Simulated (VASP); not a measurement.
# GdN (Pm-3m) in VASP: notebook

The runs below take GdN through single point, with r2SCAN, PBE, RPBE.

All numbers are computed with VASP 6.6.1; they aren't measurements. Logs are shortened: lines on timing, memory, paths and dates and some standing lists are left out, and cuts for length are marked.

## Step 1: The cell of the first run

The structure is cubic, space group Pm-3m (No. 221). The conventional cell has a = 3.019 Å, b = 3.019 Å, c = 3.019 Å, α = 90.00°, β = 90.00°, γ = 90.00°. Within 3.4 Å of Gd (site symmetry m-3m) lie 8 N at 2.61 Å and 6 Gd at 3.02 Å. N (site symmetry m-3m) has 8 Gd at 2.61 Å and 6 N at 3.02 Å within 3.4 Å.

## Step 2: Single point, r2SCAN

POSCAR

```
GdN
1.0
    3.0188911066      0.0000000000      0.0000000000
    0.0000000000      3.0188911066      0.0000000000
    0.0000000000      0.0000000000      3.0188911066
Gd N
1 1
Direct
    0.0000000000      0.0000000000      0.0000000000
    0.5000000000      0.5000000000      0.5000000000
```

INCAR.step1

```
ALGO = All ; EDIFF = 1E-5
ENCUT = 880 ; GGA = PE
GGA_COMPAT = False ; ISEARCH = 1
ISMEAR = 0 ; KPAR = 4
LASPH = True ; LCHARG = False
LMAXMIX = 6 ; LREAL = False
LWAVE = True ; NBANDS = 18
NELM = 300 ; PREC = Accurate
SIGMA = 0.05
```

INCAR.step2

```
ALGO = All ; EDIFF = 1E-6
ENCUT = 880 ; GGA_COMPAT = False
ISEARCH = 1 ; ISIF = 2
ISMEAR = 0 ; ISTART = 1
KPAR = 4 ; LASPH = True
LCHARG = True ; LMAXMIX = 6
LMIXTAU = True ; LREAL = False
LVHAR = True ; LWAVE = False
METAGGA = R2SCAN ; NBANDS = 18
NELM = 300 ; PREC = Accurate
SIGMA = 0.05
```

KPOINTS

```
k-points
0
Gamma
  12 12 12
```

Potentials or basis: VASP PAW PBE potentials, release 64 (Gd, N).

Run with:

```console
cat potpaw_PBE.64/Gd/POTCAR potpaw_PBE.64/N/POTCAR > POTCAR
cp INCAR.step1 INCAR
mpirun -np 4 vasp_std > vasp.out
cp INCAR.step2 INCAR
mpirun -np 4 vasp_std > vasp.out
```

OUTCAR:

```text
EDIFF = 1E-6
   ENCUT = 880
   ISIF = 2
   ISMEAR = 0
   ISTART = 1
   LASPH = True
   LREAL = False
   METAGGA = R2SCAN
   NELM = 300
   PREC = Accurate

 ion  position               nearest neighbor table
   1  0.000  0.000  0.000-   2 2.61   2 2.61   2 2.61   2 2.61   2 2.61   2 2.61   2 2.61   2 2.61

   2  0.500  0.500  0.500-   1 2.61   1 2.61   1 2.61   1 2.61   1 2.61   1 2.61   1 2.61   1 2.61

  LATTYP: Found a simple cubic cell.
 ALAT       =     3.0188911066

  Lattice vectors:

 A1 = (   3.0188911066,   0.0000000000,   0.0000000000)
 A2 = (   0.0000000000,   3.0188911066,   0.0000000000)
 A3 = (   0.0000000000,   0.0000000000,   3.0188911066)

Analysis of symmetry for initial positions (statically):
=====================================================================
 Subroutine PRICEL returns:
 Original cell was already a primitive cell.

 Routine SETGRP: Setting up the symmetry group for a
 simple cubic supercell.

 Subroutine GETGRP returns: Found 48 space group operations
 (whereof 48 operations were pure point group operations)
 out of a pool of 48 trial point group operations.

The static configuration has the point symmetry O_h .

Analysis of symmetry for dynamics (positions and initial velocities):
=====================================================================
 Subroutine PRICEL returns:
 Original cell was already a primitive cell.

 Routine SETGRP: Setting up the symmetry group for a
 simple cubic supercell.

 Subroutine GETGRP returns: Found 48 space group operations
 (whereof 48 operations were pure point group operations)
 out of a pool of 48 trial point group operations.

The dynamic configuration has the point symmetry O_h .

 Subroutine INISYM returns: Found 48 space group operations
 (whereof 48 operations are pure point group operations),
 and found     1 'primitive' translations

----------------------------------------------------------------------------------------

                                     Primitive cell

  volume of cell :      27.5133

  direct lattice vectors                    reciprocal lattice vectors
     3.018891107  0.000000000  0.000000000     0.331247456  0.000000000  0.000000000
     0.000000000  3.018891107  0.000000000     0.000000000  0.331247456  0.000000000
     0.000000000  0.000000000  3.018891107     0.000000000  0.000000000  0.331247456

  length of vectors
     3.018891107  3.018891107  3.018891107     0.331247456  0.331247456  0.331247456

  position of ions in fractional coordinates (direct lattice)
     0.000000000  0.000000000  0.000000000
     0.500000000  0.500000000  0.500000000

  ion indices of the primitive-cell ions
   primitive index   ion index
                 1           1
                 2           2

----------------------------------------------------------------------------------------

 KPOINTS: k-points

Automatic generation of k-mesh.
 Grid dimensions read from file:
 generate k-points for:   12   12   12

 Generating k-lattice:

  Cartesian coordinates                     Fractional coordinates (reciprocal lattice)
     0.027603955  0.000000000  0.000000000     0.083333333  0.000000000  0.000000000
     0.000000000  0.027603955  0.000000000     0.000000000  0.083333333  0.000000000
     0.000000000  0.000000000  0.027603955     0.000000000  0.000000000  0.083333333

  Length of vectors
     0.027603955  0.027603955  0.027603955

  Shift w.r.t. Gamma in fractional coordinates (k-lattice)
     0.000000000  0.000000000  0.000000000

 Subroutine IBZKPT returns following result:
 ===========================================

 Found     84 irreducible k-points:

 Following reciprocal coordinates:
            Coordinates               Weight
  0.000000  0.000000  0.000000      1.000000
  0.083333  0.000000  0.000000      6.000000
  0.166667  0.000000  0.000000      6.000000
  0.250000  0.000000  0.000000      6.000000
  0.333333  0.000000  0.000000      6.000000
  0.416667  0.000000  0.000000      6.000000
[... 16 lines left out ...]
  0.333333  0.333333  0.000000     12.000000
  0.416667  0.333333  0.000000     24.000000
 [... further k-points ...]
   k-points           NKPTS =     84   k-points in BZ     NKDIM =     84   number of bands    NBANDS=     18
   number of dos      NEDOS =    301   number of ions     NIONS =      2
   total plane-waves  NPLWV =  27000
   dimension x,y,z NGX =    30 NGY =   30 NGZ =   30
   dimension x,y,z NGXF=    60 NGYF=   60 NGZF=   60
   ions per type =               1   1
   NGX,Y,Z   is equivalent  to a cutoff of  16.52, 16.52, 16.52 a.u.
   NGXF,Y,Z  is equivalent  to a cutoff of  33.04, 33.04, 33.04 a.u.
 SYSTEM =  unknown system
   PREC   = accura    normal or accurate (medium, high low for compatibility)
   ISTART =      1    job   : 0-new  1-cont  2-samecut
   ICHARG =      0    charge: 1-file 2-atom 10-const
   ISPIN  =      1    spin polarized calculation?
   LNONCOLLINEAR =      F non collinear calculations
   LSORBIT =      F    spin-orbit coupling
   LASPH  =      T    aspherical Exc in radial PAW
   ENCUT  =  880.0 eV  64.68 Ry    8.04 a.u.   7.30  7.30  7.30*2*pi/ulx,y,z
   NELM   =    300;   NELMIN=  2; NELMDL=  0     # of ELM steps
   EDIFF  = 0.1E-05   stopping-criterion for ELM
   LREAL  =      F    real-space projection
   EDIFFG = 0.1E-04   stopping-criterion for IOM
   NSW    =      0    number of steps for IOM
   IBRION =     -1    ionic relax: 0-MD 1-quasi-New 2-CG
   NFREE  =      0    steps in history (QN), initial steepest desc. (CG)
   ISIF   =      2    stress and relaxation
   ISYM   =      2    0-nonsym 1-usesym 2-fastsym
   POTIM  = 0.5000    time-step for ionic-motion
   TEBEG  =    0.0;   TEEND  =   0.0 temperature during run
   PSTRESS=    0.0 pullay stress
   NELECT =      23.0000    total number of electrons
   NUPDOWN=      -1.0000    fix difference up-down
   EMIN   =  10.00;   EMAX   =-10.00  energy-range for DOS
   EFERMI =   0.00;   METHOD = LEGACY
   ISMEAR =     0;   SIGMA  =   0.05  broadening in eV -4-tet -1-fermi 0-gaus
   EFERMI_NEDOS =   21; number of points for ismear=-14 and -15
   IALGO  =     58    algorithm
   IMIX   =      4    mixing-type and parameters
     AMIX     =   0.40;   BMIX     =  1.00
     AMIX_MAG =   1.60;   BMIX_MAG =  1.00
  volume/ion in A,a.u.               =      13.76        92.83
  Fermi-wavevector in a.u.,A,eV,Ry     =   1.542186  2.914308 32.359234  2.378337
  Thomas-Fermi vector in A             =   2.648026
   LORBIT       =      0    0 simple, 1 ext, 2 COOP (PROOUT), +10 PAW based schemes
   METAGGA = R2SCAN    functional components
   LHFCALC =     F    Hartree Fock is set to
   AEXX    =    0.0000 exact exchange contribution
   IVDW    =     0    specifies the selected vdW correction
   LEPSILON=     F    determine dielectric tensor
   LRPA    =     F    only Hartree local field effects (RPA)
 non-spin polarized calculation
 Gauss-broadening in eV      SIGMA  =   0.05
  energy-cutoff  :      880.00
  volume of cell :       27.51
 maximum number of plane-waves:      1654
 NGX is ok and might be reduce to    30

 number of electron      22.9999995 magnetization

 Free energy of the ion-electron system (eV)
  ---------------------------------------------------
  ext. energy  EPLUGINS =         0.00000000
  ---------------------------------------------------
  free energy    TOTEN  =       -43.44795442 eV

  energy without entropy =      -43.44285604  energy(sigma->0) =      -43.44540523

 E-fermi :   4.7614     XC(G=0): -13.1248

 val. band max:        4.7581237673   @ k =   0.4167   0.2500   0.1667
 cond. band min:       4.7659654979   @ k =   0.0833   0.0833   0.0000
 fundamental gap:      0.0078417305
 Fermi energy:         4.7613789748

 k-point     1 :       0.0000    0.0000    0.0000
  band No.  band energies     occupation
      1     -38.7717      2.00000
      2     -15.3342      2.00000
      3     -15.3336      2.00000
      4     -15.3336      2.00000
      5      -9.7841      2.00000
      6       3.6666      2.00000
[... 10 lines left out ...]
     17       5.8825      0.00000
     18      10.7593      0.00000

 k-point     2 :       0.0833    0.0000    0.0000
  band No.  band energies     occupation
      1     -38.7581      2.00000
      2     -15.5260      2.00000
      3     -15.3190      2.00000
      4     -15.3185      2.00000
      5      -9.6337      2.00000
      6       3.4378      2.00000
[... 10 lines left out ...]
     17       6.1229      0.00000
     18      11.1204      0.00000

 k-point     3 :       0.1667    0.0000    0.0000
  band No.  band energies     occupation
      1     -38.7210      2.00000
      2     -16.0065      2.00000
      3     -15.2774      2.00000
      4     -15.2768      2.00000
      5      -9.2548      2.00000
      6       2.7244      2.00000
[... 10 lines left out ...]
     17       7.2471      0.00000
     18      12.0153      0.00000

 k-point     4 :       0.2500    0.0000    0.0000
  band No.  band energies     occupation
      1     -38.6695      2.00000
      2     -16.5863      2.00000
      3     -15.2198      2.00000
      4     -15.2192      2.00000
      5      -8.7811      2.00000
      6       1.7748      2.00000
[... 375 lines left out ...]
      4     -15.0109      2.00000
      5      -8.3766      2.00000
      6       1.2874      2.00000
[... 10 lines left out ...]
     17      10.7016      0.00000
     18      12.0917      0.00000

 k-point    23 :       0.3333    0.3333    0.0000
  band No.  band energies     occupation
      1     -38.4702      2.00000
      2     -16.7881      2.00000
      3     -16.5918      2.00000
      4     -15.0147      2.00000
      5      -8.5206      2.00000
      6       1.6440      2.00000
[... 10 lines left out ...]
     17      10.2603      0.00000
     18      11.0629      0.00000

 k-point    24 :       0.4167    0.3333    0.0000
  band No.  band energies     occupation
      1     -38.4334      2.00000
      2     -17.0196      2.00000
      3     -16.5731      2.00000
      4     -14.9781      2.00000
      5      -8.6181      2.00000
      6       1.8128      2.00000
[... 10 lines left out ...]
     17       9.8719      0.00000
     18      10.9946      0.00000

 [... further k-points ...]

------------------------ aborting loop because EDIFF is reached ----------------------------------------

  FORCE on cell =-STRESS in cart. coord.  units (eV):
  Direction    XX          YY          ZZ          XY          YZ          ZX
  --------------------------------------------------------------------------------------
  -------------------------------------------------------------------------------------
  Total       -0.2343963     -0.2343963     -0.2343963      0.0000000      0.0000000     -0.0000000
  in kB      -13.6495722    -13.6495722    -13.6495722      0.0000000      0.0000000     -0.0000000
  external PRESSURE =     -13.6495722 kB  Pullay stress =       0.0000000 kB

 VOLUME and BASIS-vectors are now :
 -----------------------------------------------------------------------------
  energy-cutoff  :      880.00
  volume of cell :       27.51
      direct lattice vectors                 reciprocal lattice vectors
     3.018891107  0.000000000  0.000000000     0.331247456  0.000000000  0.000000000
     0.000000000  3.018891107  0.000000000     0.000000000  0.331247456  0.000000000
     0.000000000  0.000000000  3.018891107     0.000000000  0.000000000  0.331247456

 POSITION                                       TOTAL-FORCE (eV/Angst)
 -----------------------------------------------------------------------------------
      0.00000      0.00000      0.00000         0.000000      0.000000      0.000000
      1.50945      1.50945      1.50945         0.000000      0.000000      0.000000
 -----------------------------------------------------------------------------------
    total drift:                                0.000000     -0.000000     -0.000000

  FREE ENERGIE OF THE ION-ELECTRON SYSTEM (eV)
  ---------------------------------------------------
  free  energy   TOTEN  =       -43.4479544219 eV

  energy  without entropy=      -43.4428554283  energy(sigma->0) =      -43.44540493
```

Run time: 11 min. Hardware: 4 MPI ranks of Intel Xeon Platinum 8259CL at 2.50GHz (Skylake/Cascade Lake), shared host; peak memory 0.33 GiB.

What came out:

```
Free energy            : -43.4480 eV
Pressure               : -1.4 GPa
Band gap on the k mesh : zero (an odd number of electrons rules out a gap without spin polarisation)
```

Levels at points of the mesh, in eV from the Fermi level:
| k point | band 10 | band 11 | band 12 | band 13 | band 14 | band 15 |
| --- | --- | --- | --- | --- | --- | --- |
| (0.00, 0.00, 0.00) | 0.20 | 0.20 | 0.86 | 0.86 | 0.87 | 1.12 |
| (0.50, 0.00, 0.00) | -0.51 | -0.20 | -0.19 | 0.83 | 1.29 | 1.29 |
| (0.50, 0.50, 0.00) | -0.34 | -0.08 | 0.85 | 1.41 | 1.41 | 1.45 |
| (0.50, 0.50, 0.50) | -0.39 | -0.39 | -0.38 | 1.40 | 1.40 | 1.40 |

Caveat: the PAW data sets were made with another functional, which shifts forces and pressure a little; spin-orbit coupling is left out, which moves the levels of the heavy elements; an odd number of electrons without spin polarisation forces a metal; a magnetic or distorted state may lie lower; the run has no spin polarisation; semilocal functionals describe open f shells poorly, which spoils levels, moments and volumes. With open d or f shells a metallic result of r2SCAN can be an artefact of self-interaction; +U or a hybrid may open a gap.

## Step 3: Single point, PBE, collinear spin, ferromagnetic start (13.99 Å³/atom)

This run uses another cell than the first one, of 13.99 Å³/atom.

INCAR

```
SYSTEM = GdN
PREC = Accurate
ENCUT = 600
EDIFF = 1E-6
ISMEAR = 0
SIGMA = 0.05
LREAL = .False.
LASPH = .True.
NELM = 200
ALGO = Normal
ISIF = 2
LWAVE = .False.
LCHARG = .False.
ISPIN = 2
MAGMOM = 7.53 0
LORBIT = 11
LMAXMIX = 6
GGA = PE
NBANDS = 22
GGA_COMPAT = .False.
```

KPOINTS

```
regular mesh
0
Gamma
  6 6 6
  0 0 0
```

POSCAR

```
GdN
1.0
    3.0357813549      0.0000000000      0.0000000000
    0.0000000000      3.0357813549      0.0000000000
    0.0000000000      0.0000000000      3.0357813549
Gd N
1 1
Direct
    0.0000000000      0.0000000000      0.0000000000
    0.5000000000      0.5000000000      0.5000000000
```

Potentials or basis: VASP PAW PBE potentials, release 64 (Gd, N).

Run with:

```console
cat potpaw_PBE.64/Gd/POTCAR potpaw_PBE.64/N/POTCAR > POTCAR
mpirun -np 1 vasp_std > vasp.out
```

OUTCAR:

```text
SYSTEM = GdN
   PREC = Accurate
   ENCUT = 600
   EDIFF = 1E-6
   ISMEAR = 0
   LREAL = .False.
   LASPH = .True.
   NELM = 200
   ISIF = 2
   ISPIN = 2
   LORBIT = 11
   GGA = PE

 ion  position               nearest neighbor table
   1  0.000  0.000  0.000-   2 2.63   2 2.63   2 2.63   2 2.63   2 2.63   2 2.63   2 2.63   2 2.63

   2  0.500  0.500  0.500-   1 2.63   1 2.63   1 2.63   1 2.63   1 2.63   1 2.63   1 2.63   1 2.63

  LATTYP: Found a simple cubic cell.
 ALAT       =     3.0357813549

  Lattice vectors:

 A1 = (   3.0357813549,   0.0000000000,   0.0000000000)
 A2 = (   0.0000000000,   3.0357813549,   0.0000000000)
 A3 = (   0.0000000000,   0.0000000000,   3.0357813549)

Analysis of symmetry for initial positions (statically):
=====================================================================
 Subroutine PRICEL returns:
 Original cell was already a primitive cell.

[... 694 lines left out ...]
      3     -14.0335      1.00000
      4     -14.0335      1.00000
      5      -8.4694      1.00000
      6       4.6707      1.00000
[... 489 lines left out ...]
     21      17.7592      0.00000
     22      17.7592      0.00000

------------------------ aborting loop because EDIFF is reached ----------------------------------------

  FORCE on cell =-STRESS in cart. coord.  units (eV):
  Direction    XX          YY          ZZ          XY          YZ          ZX
  --------------------------------------------------------------------------------------
  -------------------------------------------------------------------------------------
  Total       -0.0571982     -0.0571982     -0.0571982      0.0000000      0.0000000      0.0000000
  in kB       -3.2755268     -3.2755268     -3.2755268      0.0000000      0.0000000      0.0000000
  external PRESSURE =      -3.2755268 kB  Pullay stress =       0.0000000 kB

 VOLUME and BASIS-vectors are now :
 -----------------------------------------------------------------------------
  energy-cutoff  :      600.00
  volume of cell :       27.98
      direct lattice vectors                 reciprocal lattice vectors
     3.035781355  0.000000000  0.000000000     0.329404487  0.000000000  0.000000000
     0.000000000  3.035781355  0.000000000     0.000000000  0.329404487  0.000000000
     0.000000000  0.000000000  3.035781355     0.000000000  0.000000000  0.329404487

 POSITION                                       TOTAL-FORCE (eV/Angst)
 -----------------------------------------------------------------------------------
      0.00000      0.00000      0.00000         0.000000      0.000000      0.000000
      1.51789      1.51789      1.51789         0.000000      0.000000      0.000000
 -----------------------------------------------------------------------------------
    total drift:                                0.000000      0.000000     -0.000000

  FREE ENERGIE OF THE ION-ELECTRON SYSTEM (eV)
  ---------------------------------------------------
  free  energy   TOTEN  =       -21.5783178507 eV

  energy  without entropy=      -21.5772604158  energy(sigma->0) =      -21.57778913

 total charge

# of ion       s       p       d       f       tot
--------------------------------------------------
    1        2.037   5.630   0.552   7.065  15.284
    2        1.243   2.350   0.000   0.000   3.592
--------------------------------------------------
tot          3.280   7.980   0.552   7.065  18.877

 magnetization (x)

# of ion       s       p       d       f       tot
--------------------------------------------------
    1       -0.001  -0.074   0.108   6.744   6.777
    2       -0.000  -0.044   0.000   0.000  -0.044
--------------------------------------------------
tot         -0.002  -0.118   0.108   6.744   6.732
```

stdout:

```text
POSCAR found type information on POSCAR GdN
 POSCAR found :  2 types and       2 ions
 scaLAPACK will be used
 LDA part: xc-table for (Slater+PW92), standard interpolation
 POSCAR, INCAR and KPOINTS ok, starting setup
 FFT: planning ... GRIDC
 FFT: planning ... GRID_SOFT
 FFT: planning ... GRID
 WAVECAR not read
 entering main loop
```

Wall time 1.8 min (1 thread of Oxide Virtual Turin-like, shared host); peak memory 0.15 GiB.

What came out:

```
Free energy                                           : -21.5783 eV
Pressure                                              : -0.3 GPa
Band gap on the k mesh                                : zero (filled and empty bands overlap)
Net moment                                            : 6.99 μB per cell
Site moments                                          : Gd +6.78; N -0.04 μB
Valence electrons inside the program's atomic spheres : Gd 15.28; N 3.59
```

Caveat: spin-orbit coupling is left out, which moves the levels of the heavy elements; a cell with one magnetic atom can't hold antiferromagnetic order, which such compounds often take; semilocal functionals describe open f shells poorly, which spoils levels, moments and volumes. The state reached can hang on the start; a lower one may exist.

(Continued in part 2 of 2.)

The gap in the log of VASP goes by the Fermi energy; the results here count the filled bands.